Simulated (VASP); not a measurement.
# HC18F in VASP: a series of runs, part 3 of 3

VASP 6.6.1. The steps go on from the part before.

## Step 5: Single point, PBE+D3(BJ)

The input, INCAR:

```
SYSTEM = HC18F
PREC = Accurate
ENCUT = 1010
EDIFF = 1E-6
ISMEAR = 0
SIGMA = 0.02
LREAL = Auto
LASPH = .True.
NELM = 120
ALGO = Normal
ISIF = 2
LWAVE = .False.
LCHARG = .False.
GGA = PE
IVDW = 12
NBANDS = 56
GGA_COMPAT = .False.
NELMDL = -8
```

The input, KPOINTS:

```
regular mesh
0
Gamma
  2 2 1
  0 0 0
```

The input, POSCAR:

```
HC18F
1.0
    7.3980000000      0.0000000000      0.0000000000
   -3.6990000000      6.4068560000      0.0000000000
    0.0000000000      0.0000000000     11.0000000000
C F H
18 1 1
Direct
   -0.0127506414     -0.0071715697      0.0772028355
    0.2114762697      0.1049085817      0.0772586711
   -0.0120359816      0.3284258143      0.0773031395
    0.2105885554      0.4397348779      0.0772354605
   -0.0104934541      0.6609425347      0.0773645817
    0.2091352823      0.7708854485      0.0773562059
    0.3212992718     -0.0049016285      0.0773570989
    0.5439198300      0.1064350847      0.0773322155
    0.3227103796      0.3275524053      0.0772091913
    0.5423145618      0.4370966915      0.0772969339
    0.3202079800      0.6593416840      0.0773212844
    0.5446005523      0.7717584829      0.0774931850
    0.6561834965     -0.0054208271      0.0772984658
    0.8758249556      0.1042092848      0.0771983396
    0.6538494857      0.3260335118      0.0773342028
    0.8781265930      0.4382530364      0.0773765126
    0.6547090489      0.6616525384      0.0776630972
    0.8776978038      0.7732402569      0.0773390023
    0.6246005392      0.7019036731      0.3612881035
    0.6250724815      0.7014163284      0.2758623630
```

Potentials or basis: VASP PAW PBE potentials, release 64 (C_h, F_h, H_h).

Started as:

```
> cat potpaw_PBE.64/C_h/POTCAR potpaw_PBE.64/F_h/POTCAR potpaw_PBE.64/H_h/POTCAR > POTCAR
> mpirun -np 1 vasp_std > vasp.out
```

OUTCAR:

```text
SYSTEM = HC18F
   PREC = Accurate
   ENCUT = 1010
   EDIFF = 1E-6
   ISMEAR = 0
   LREAL = Auto
   LASPH = .True.
   NELM = 120
   ISIF = 2
   GGA = PE
   IVDW = 12
   NELMDL = -8
 IVDW          = 12

 ion  position               nearest neighbor table
   1  0.987  0.993  0.077-  18 1.41  14 1.43   2 1.44
   2  0.211  0.105  0.077-   7 1.41   9 1.43   1 1.44
   3  0.988  0.328  0.077-  16 1.41   4 1.43  14 1.44
   4  0.211  0.440  0.077-  11 1.41   3 1.43   9 1.44
   5  0.990  0.661  0.077-   6 1.41  16 1.43  18 1.44
   6  0.209  0.771  0.077-   5 1.41  11 1.43   7 1.44
[... 10 lines left out ...]
  17  0.655  0.662  0.078-  12 1.41  18 1.43  10 1.44
  18  0.878  0.773  0.077-   1 1.41  17 1.43   5 1.44
  19  0.625  0.702  0.361-  20 0.94
  20  0.625  0.701  0.276-  19 0.94

  LATTYP: Found a hexagonal cell.
 ALAT       =     7.3980000000
 C/A-ratio  =     1.4868883482

  Lattice vectors:

 A1 = (   7.3980000000,   0.0000000000,   0.0000000000)
 A2 = (  -3.6990000000,   6.4068560000,   0.0000000000)
 A3 = (   0.0000000000,   0.0000000000,  11.0000000000)

Analysis of symmetry for initial positions (statically):
=====================================================================
 Subroutine PRICEL returns:
 Original cell was already a primitive cell.

 Routine SETGRP: Setting up the symmetry group for a
 hexagonal supercell.

 Subroutine GETGRP returns: Found  1 space group operations
 (whereof  1 operations were pure point group operations)
 out of a pool of 24 trial point group operations.

The static configuration has the point symmetry C_1 .

Analysis of symmetry for dynamics (positions and initial velocities):
=====================================================================
 Subroutine PRICEL returns:
 Original cell was already a primitive cell.

 Routine SETGRP: Setting up the symmetry group for a
 hexagonal supercell.

 Subroutine GETGRP returns: Found  1 space group operations
 (whereof  1 operations were pure point group operations)
 out of a pool of 24 trial point group operations.

The dynamic configuration has the point symmetry C_1 .

 Subroutine INISYM returns: Found  1 space group operations
 (whereof  1 operations are pure point group operations),
 and found     1 'primitive' translations

----------------------------------------------------------------------------------------

                                     Primitive cell

  volume of cell :     521.3771

  direct lattice vectors                    reciprocal lattice vectors
     7.398000000  0.000000000  0.000000000     0.135171668  0.078041398  0.000000000
    -3.699000000  6.406856000  0.000000000     0.000000000  0.156082796  0.000000000
     0.000000000  0.000000000 11.000000000     0.000000000  0.000000000  0.090909091

  length of vectors
     7.398000000  7.398000054 11.000000000     0.156082797  0.156082796  0.090909091

  position of ions in fractional coordinates (direct lattice)
     0.987249359  0.992828430  0.077202836
     0.211476270  0.104908582  0.077258671
     0.987964018  0.328425814  0.077303140
     0.210588555  0.439734878  0.077235460
[... 63 lines left out ...]

 Found      4 irreducible k-points:

 Following reciprocal coordinates:
            Coordinates               Weight
  0.000000  0.000000  0.000000      1.000000
  0.500000 -0.000000  0.000000      1.000000
  0.000000  0.500000  0.000000      1.000000
  0.500000  0.500000  0.000000      1.000000
   k-points           NKPTS =      4   k-points in BZ     NKDIM =      4   number of bands    NBANDS=     56
   number of dos      NEDOS =    301   number of ions     NIONS =     20
   total plane-waves  NPLWV = 768000
   dimension x,y,z NGX =    80 NGY =   80 NGZ =  120
   dimension x,y,z NGXF=   160 NGYF=  160 NGZF=  240
   ions per type =              18   1   1
   NGX,Y,Z   is equivalent  to a cutoff of  17.98, 17.98, 18.14 a.u.
   NGXF,Y,Z  is equivalent  to a cutoff of  35.95, 35.95, 36.27 a.u.
 SYSTEM =  HC18F
   PREC   = accura    normal or accurate (medium, high low for compatibility)
   ISTART =      0    job   : 0-new  1-cont  2-samecut
   ICHARG =      2    charge: 1-file 2-atom 10-const
   ISPIN  =      1    spin polarized calculation?
   LNONCOLLINEAR =      F non collinear calculations
   LSORBIT =      F    spin-orbit coupling
   LASPH  =      T    aspherical Exc in radial PAW
   ENCUT  = 1010.0 eV  74.23 Ry    8.62 a.u.  19.17 19.17 28.50*2*pi/ulx,y,z
   NELM   =    120;   NELMIN=  2; NELMDL= -8     # of ELM steps
   EDIFF  = 0.1E-05   stopping-criterion for ELM
   LREAL  =      T    real-space projection
   EDIFFG = 0.1E-04   stopping-criterion for IOM
   NSW    =      0    number of steps for IOM
   IBRION =     -1    ionic relax: 0-MD 1-quasi-New 2-CG
   NFREE  =      0    steps in history (QN), initial steepest desc. (CG)
   ISIF   =      2    stress and relaxation
   ISYM   =      2    0-nonsym 1-usesym 2-fastsym
   POTIM  = 0.5000    time-step for ionic-motion
   TEBEG  =    0.0;   TEEND  =   0.0 temperature during run
   PSTRESS=    0.0 pullay stress
   NELECT =      80.0000    total number of electrons
   NUPDOWN=      -1.0000    fix difference up-down
   EMIN   =  10.00;   EMAX   =-10.00  energy-range for DOS
   EFERMI =   0.00;   METHOD = LEGACY
   ISMEAR =     0;   SIGMA  =   0.02  broadening in eV -4-tet -1-fermi 0-gaus
   EFERMI_NEDOS =   21; number of points for ismear=-14 and -15
   IALGO  =     38    algorithm
   IMIX   =      4    mixing-type and parameters
     AMIX     =   0.40;   BMIX     =  1.00
     AMIX_MAG =   1.60;   BMIX_MAG =  1.00
  volume/ion in A,a.u.               =      26.07       175.92
  Fermi-wavevector in a.u.,A,eV,Ry     =   0.876437  1.656226 10.451210  0.768142
  Thomas-Fermi vector in A             =   1.996247
   LORBIT       =      0    0 simple, 1 ext, 2 COOP (PROOUT), +10 PAW based schemes
   GGA     = PE    functional components
   LHFCALC =     F    Hartree Fock is set to
   AEXX    =    0.0000 exact exchange contribution
   IVDW    =    12    specifies the selected vdW correction
   LEPSILON=     F    determine dielectric tensor
   LRPA    =     F    only Hartree local field effects (RPA)
 non-spin polarized calculation
 Gauss-broadening in eV      SIGMA  =   0.02
  energy-cutoff  :     1010.00
  volume of cell :      521.38
 maximum number of plane-waves:     38046
 NGX is ok and might be reduce to    80

 number of electron      80.0000001 magnetization

 Free energy of the ion-electron system (eV)
  ---------------------------------------------------
  ext. energy  EPLUGINS =         0.00000000
  ---------------------------------------------------
  free energy    TOTEN  =      -173.95373696 eV

  energy without entropy =     -173.95373696  energy(sigma->0) =     -173.95373696

 E-fermi :  -1.5232     XC(G=0):  -4.3232

 val. band max:       -1.6158819621   @ k =   0.0000   0.0000   0.0000
 cond. band min:      -1.4302197925   @ k =   0.0000   0.0000   0.0000
 fundamental gap:      0.1856621696
 Fermi energy:        -1.5232308679

 k-point     1 :       0.0000    0.0000    0.0000
  band No.  band energies     occupation
      1     -26.4214      2.00000
      2     -21.0542      2.00000
      3     -18.5641      2.00000
      4     -18.5172      2.00000
      5     -18.4985      2.00000
      6     -18.4694      2.00000
[... 209 lines left out ...]
     51       4.5992      0.00000
     52       4.7778      0.00000
 [bands above 52 left out]

------------------------ aborting loop because EDIFF is reached ----------------------------------------

 Edisp (eV)   -1.70110

 E8    (eV) :    -0.5218

  FORCE on cell =-STRESS in cart. coord.  units (eV):
  Direction    XX          YY          ZZ          XY          YZ          ZX
  --------------------------------------------------------------------------------------
  -------------------------------------------------------------------------------------
  Total       0.41955     0.39090    -0.21346    -0.01364     0.00401    -0.00217
  in kB       1.28927     1.20121    -0.65595    -0.04192     0.01233    -0.00667
  external pressure =        0.61 kB  Pullay stress =        0.00 kB

 VOLUME and BASIS-vectors are now :
 -----------------------------------------------------------------------------
  energy-cutoff  :     1010.00
  volume of cell :      521.38
      direct lattice vectors                 reciprocal lattice vectors
     7.398000000  0.000000000  0.000000000     0.135171668  0.078041398  0.000000000
    -3.699000000  6.406856000  0.000000000     0.000000000  0.156082796  0.000000000
     0.000000000  0.000000000 11.000000000     0.000000000  0.000000000  0.090909091

 POSITION                                       TOTAL-FORCE (eV/Angst)
 -----------------------------------------------------------------------------------
      3.63120      6.36091      0.84923         0.003982      0.005760      0.000263
      1.17644      0.67213      0.84985        -0.008446     -0.001614     -0.000223
      6.09411      2.10418      0.85033        -0.001171     -0.005898      0.000487
     -0.06865      2.81732      0.84959         0.006031     -0.005998     -0.000065
      4.87554      4.23456      0.85101         0.001374      0.004591     -0.001000
     -1.30432      4.93895      0.85092        -0.003417      0.002321      0.000026
[... 12 lines left out ...]
      2.02445      4.49700      3.97417         0.000898     -0.000916     -0.023375
      2.02975      4.49387      3.03449        -0.000355      0.000550      0.025550
 -----------------------------------------------------------------------------------
    total drift:                                0.001505      0.000070      0.002182

  FREE ENERGIE OF THE ION-ELECTRON SYSTEM (eV)
  ---------------------------------------------------
  free  energy   TOTEN  =      -175.6548372716 eV

  energy  without entropy=     -175.6548372716  energy(sigma->0) =     -175.65483727
```

Run time: 12 min. Hardware: 1 thread of Intel Xeon Platinum 8488C (Sapphire Rapids), shared host; peak memory 1.4 GiB.

Results:

```yaml
Free_energy: -175.6548 eV
Largest_force: 0.026 eV/Å
Band_gap_on_the_k_mesh: 0.19 eV
Dispersion_energy_per_atom: -0.085 eV
```

Forces on the atoms (eV/Å):
```
C    0.004  0.006  0.000
C   -0.008 -0.002  0.000
C   -0.001 -0.006  0.000
C    0.006 -0.006  0.000
C    0.001  0.005 -0.001
C   -0.003  0.002  0.000
C    0.001 -0.006  0.000
C    0.006  0.000 -0.001
C   -0.004  0.003  0.000
C   -0.004  0.005  0.001
C    0.005  0.005  0.000
C    0.001 -0.007  0.001
C   -0.006  0.005  0.000
C    0.003  0.006  0.001
C    0.005 -0.001  0.000
C   -0.002 -0.004  0.000
C   -0.006 -0.003 -0.002
C    0.002 -0.001  0.000
F    0.001 -0.001 -0.023
H    0.000  0.001  0.026
```

Caveat: the k points lie up to 0.49 Å⁻¹ apart; there is no dipole correction, which matters where the two faces differ.

## Step 6: Summary

```csv
cell,gap on the mesh (eV),largest force (eV/Å)
"as given, atomic positions A",0.19,0.03
"as given, atomic positions B",0.20,0.03
"as given, atomic positions C",0.14,0.05
```

Alike in all rows: task single point; level PBE+D3(BJ); potentials or basis VASP PAW PBE potentials, release 64 (C_h, F_h, H_h); no spin polarisation; k mesh 2 × 2 × 1; cutoff (eV) 1010; smearing gaussian 0.02 eV.

Caveats: all runs use coarse meshes; there is no dipole correction, which matters where the two faces differ.

Absolute energies hang on the potentials; compare differences alone.
